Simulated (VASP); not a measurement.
# HfO2 in VASP: single point with PBE

Aim: the single point of HfO2 with PBE.

Everything below comes from runs of VASP 6.6.1. Logs are shortened: lines on timing, memory, paths and dates and some standing lists are left out, and cuts for length are marked.

## (1) The cell of the first run

The cell holds a slab with vacuum, 3 atoms: a = 3.096 Å, b = 3.096 Å, c = 29.684 Å, α = 90.00°, β = 90.00°, γ = 120.00°.

## (2) Single point, PBE, non-collinear spin, zero start, spin-orbit coupling

INCAR

```
PREC = Accurate ; ENCUT = 520
EDIFF = 1E-6 ; ISMEAR = 0
SIGMA = 0.01 ; LREAL = F
LASPH = T ; NELM = 150
ALGO = Normal ; ISIF = 2
LWAVE = F ; LCHARG = F
MAGMOM = 0 0 0 0 0 0 0 0 0 ; LORBIT = 11
LSORBIT = T ; GGA_COMPAT = F
LORBMOM = T ; LMAXMIX = 4
LDIPOL = T ; IDIPOL = 3
DIPOL = 0.5 0.5 0.303 ; GGA = PE
NBANDS = 35
```

KPOINTS

```
Automatic mesh
0
Gamma
  9 9 1
```

POSCAR

```
HfO2
1.0
    3.0960358552      0.0000000000      0.0000000000
   -1.5480179276      2.6812457016      0.0000000000
    0.0000000000      0.0000000000     29.6840926408
Hf O
1 2
Direct
    0.3333333333      0.6666666667      0.3031926934
    0.6666666667      0.3333333333      0.3420346023
    0.6666666667      0.3333333333      0.2643507846
```

Potentials or basis: VASP PAW PBE potentials, release 64 (Hf_pv, O).

Launch:

```
$ cat potpaw_PBE.64/Hf_pv/POTCAR potpaw_PBE.64/O/POTCAR > POTCAR
$ mpirun -np 1 vasp_ncl > vasp.out
```

OUTCAR:

```text
PREC = Accurate
   ENCUT = 520
   EDIFF = 1E-6
   ISMEAR = 0
   LREAL = F
   LASPH = T
   NELM = 150
   ISIF = 2
   LORBIT = 11
   LSORBIT = T
   GGA = PE

 ion  position               nearest neighbor table
   1  0.333  0.667  0.303-   3 2.13   3 2.13   3 2.13   2 2.13   2 2.13   2 2.13
   2  0.667  0.333  0.342-   1 2.13   1 2.13   1 2.13
   3  0.667  0.333  0.264-   1 2.13   1 2.13   1 2.13

  LATTYP: Found a hexagonal cell.
 ALAT       =     3.0960358552
 C/A-ratio  =     9.5877741826

  Lattice vectors:

 A1 = (   3.0960358552,   0.0000000000,   0.0000000000)
 A2 = (  -1.5480179276,   2.6812457016,   0.0000000000)
 A3 = (   0.0000000000,   0.0000000000,  29.6840926408)

Analysis of symmetry for initial positions (statically):
=====================================================================
 Subroutine PRICEL returns:
 Original cell was already a primitive cell.

 Routine SETGRP: Setting up the symmetry group for a
 hexagonal supercell.

 Subroutine GETGRP returns: Found 12 space group operations
 (whereof  6 operations were pure point group operations)
 out of a pool of 24 trial point group operations.

The static configuration has the point symmetry C_3v.
 The point group associated with its full space group is D_3h.

Analysis of symmetry for dynamics (positions and initial velocities):
=====================================================================
 Subroutine PRICEL returns:
 Original cell was already a primitive cell.

 Routine SETGRP: Setting up the symmetry group for a
 hexagonal supercell.

 Subroutine GETGRP returns: Found 12 space group operations
 (whereof  6 operations were pure point group operations)
 out of a pool of 24 trial point group operations.

The dynamic configuration has the point symmetry C_3v.
 The point group associated with its full space group is D_3h.

Analysis of structural, dynamic, and magnetic symmetry:
=====================================================================
 Subroutine PRICEL returns:
 Original cell was already a primitive cell.

 Routine SETGRP: Setting up the symmetry group for a
 hexagonal supercell.

 Subroutine GETGRP returns: Found 12 space group operations
 (whereof  6 operations were pure point group operations)
 out of a pool of 24 trial point group operations.

[... 888 lines left out ...]
     -0.00000      1.78750      9.00000        -0.000000     -0.000000      0.000000
      1.54802      0.89375     10.15299         0.000000     -0.000000      0.298668
      1.54802      0.89375      7.84701         0.000000      0.000000     -0.298668
 -----------------------------------------------------------------------------------
    total drift:                               -0.000000      0.000000      0.000175

  FREE ENERGIE OF THE ION-ELECTRON SYSTEM (eV)
  ---------------------------------------------------
  free  energy   TOTEN  =       -28.7790580162 eV

  energy  without entropy=      -28.7790580162  energy(sigma->0) =      -28.77905802

 vacuum level on the upper side and lower side of the slab         1.617         1.617

 orbital moment (x)

 # of ion     p       d       tot
 ----------------------------------------
  1        -0.000   0.000  -0.000
  2        -0.000   0.000  -0.000
  3         0.000   0.000   0.000
 ----------------------------------------
           -0.000   0.000  -0.000

 orbital moment (y)

 # of ion     p       d       tot
 ----------------------------------------
  1         0.000  -0.000   0.000
  2        -0.000   0.000  -0.000
  3         0.000   0.000   0.000
 ----------------------------------------
            0.000  -0.000   0.000

 orbital moment (z)

 # of ion     p       d       tot
 ----------------------------------------
  1         0.000   0.000   0.000
  2         0.000   0.000   0.000
  3         0.000   0.000   0.000
 ----------------------------------------
            0.000   0.000   0.000

 Spin-Orbit-Coupling matrix elements

 Ion:    1  E_soc:     -1.2694153
 l=   1
     0.0000000    -0.2055516    -0.2090379
    -0.2055516     0.0000000    -0.2055516
    -0.2090379    -0.2055516     0.0000000
 l=   2
     0.0000000    -0.0010157     0.0000000    -0.0010157    -0.0040486
    -0.0010157     0.0000000    -0.0026839    -0.0010873    -0.0010157
     0.0000000    -0.0026839     0.0000000    -0.0026839     0.0000000
    -0.0010157    -0.0010873    -0.0026839     0.0000000    -0.0010157
    -0.0040486    -0.0010157     0.0000000    -0.0010157     0.0000000
 l=   3
     0.0000000     0.0000000     0.0000000     0.0000000     0.0000000     0.0000000     0.0000000
     0.0000000     0.0000000     0.0000000     0.0000000     0.0000000     0.0000000     0.0000000
     0.0000000     0.0000000     0.0000000     0.0000000     0.0000000     0.0000000     0.0000000
     0.0000000     0.0000000     0.0000000     0.0000000     0.0000000     0.0000000     0.0000000
[... 29 lines left out ...]
 l=   2
     0.0000000     0.0000000     0.0000000     0.0000000     0.0000000
     0.0000000     0.0000000     0.0000000     0.0000000     0.0000000
     0.0000000     0.0000000     0.0000000     0.0000000     0.0000000
     0.0000000     0.0000000     0.0000000     0.0000000     0.0000000
     0.0000000     0.0000000     0.0000000     0.0000000     0.0000000
 l=   3
     0.0000000     0.0000000     0.0000000     0.0000000     0.0000000     0.0000000     0.0000000
     0.0000000     0.0000000     0.0000000     0.0000000     0.0000000     0.0000000     0.0000000
     0.0000000     0.0000000     0.0000000     0.0000000     0.0000000     0.0000000     0.0000000
     0.0000000     0.0000000     0.0000000     0.0000000     0.0000000     0.0000000     0.0000000
     0.0000000     0.0000000     0.0000000     0.0000000     0.0000000     0.0000000     0.0000000
     0.0000000     0.0000000     0.0000000     0.0000000     0.0000000     0.0000000     0.0000000
     0.0000000     0.0000000     0.0000000     0.0000000     0.0000000     0.0000000     0.0000000

 total charge

# of ion       s       p       d       tot
------------------------------------------
    1        0.328   6.677   1.603   8.608
    2        1.571   3.461   0.000   5.032
    3        1.571   3.461   0.000   5.032
--------------------------------------------------
tot          3.469  13.599   1.603  18.671

 magnetization (x)

# of ion       s       p       d       tot
------------------------------------------
    1        0.000   0.000  -0.000  -0.000
    2        0.000  -0.000   0.000  -0.000
    3       -0.000   0.000   0.000  -0.000
--------------------------------------------------
tot         -0.000  -0.000  -0.000  -0.000

 magnetization (y)

# of ion       s       p       d       tot
------------------------------------------
    1        0.000   0.000   0.000   0.000
    2        0.000   0.000   0.000   0.000
    3        0.000   0.000   0.000   0.000
--------------------------------------------------
tot          0.000   0.000   0.000   0.000

 magnetization (z)

# of ion       s       p       d       tot
------------------------------------------
    1        0.000   0.000   0.000   0.000
    2        0.000  -0.000   0.000  -0.000
    3        0.000   0.000   0.000   0.000
--------------------------------------------------
tot          0.000   0.000   0.000   0.000
```

OSZICAR:

```text
N       E                     dE             d eps       ncg     rms          rms(c)
DAV:   1     0.178317415106E+03    0.17832E+03   -0.96674E+03  1634   0.932E+02
DAV:   2    -0.292704741104E+01   -0.18124E+03   -0.16886E+03  1908   0.232E+02
DAV:   3    -0.334812233918E+02   -0.30554E+02   -0.30303E+02  1725   0.946E+01
[... 16 lines left out ...]
DAV:  20    -0.287790327358E+02   -0.14995E-04   -0.26036E-07  1238   0.156E-03    0.299E-03
DAV:  21    -0.287790516508E+02   -0.18915E-04   -0.93259E-07  1322   0.239E-03    0.590E-04
DAV:  22    -0.287790538343E+02   -0.21835E-05   -0.35472E-08  1252   0.650E-04    0.177E-04
DAV:  23    -0.287790572753E+02   -0.34410E-05   -0.99418E-08  1258   0.795E-04    0.313E-04
DAV:  24    -0.287790580162E+02   -0.74091E-06   -0.14642E-08  1150   0.393E-04
   1 F= -.28779058E+02 E0= -.28779058E+02  d E =-.435948E-67  mag=     0.0000    -0.0000    -0.0000
```

stdout:

```text
POSCAR found type information on POSCAR HfO
 POSCAR found :  2 types and       3 ions
 scaLAPACK will be used
 LDA part: xc-table for (Slater+PW92), standard interpolation
 POSCAR, INCAR and KPOINTS ok, starting setup
 FFT: planning ... GRIDC
 FFT: planning ... GRID_SOFT
 FFT: planning ... GRID
 WAVECAR not read
 entering main loop
```

Run time: 13 min. Hardware: 1 thread of Intel Xeon 8259CL, shared host; peak memory 1 GiB.

Results:

* Free energy: -28.7791 eV
* Largest force: 0.299 eV/Å
* Net moment: 0.00 μB per cell
* Valence electrons inside the program's atomic spheres: Hf 8.61; O 5.03

Forces on the atoms (eV/Å):
```
Hf   0.000  0.000  0.000
O    0.000  0.000  0.299
O    0.000  0.000 -0.299
```

Moments on the atoms (μB; x, y, z):
```
Hf  0.00 0.00 0.00
O   0.00 0.00 0.00
O   0.00 0.00 0.00
```
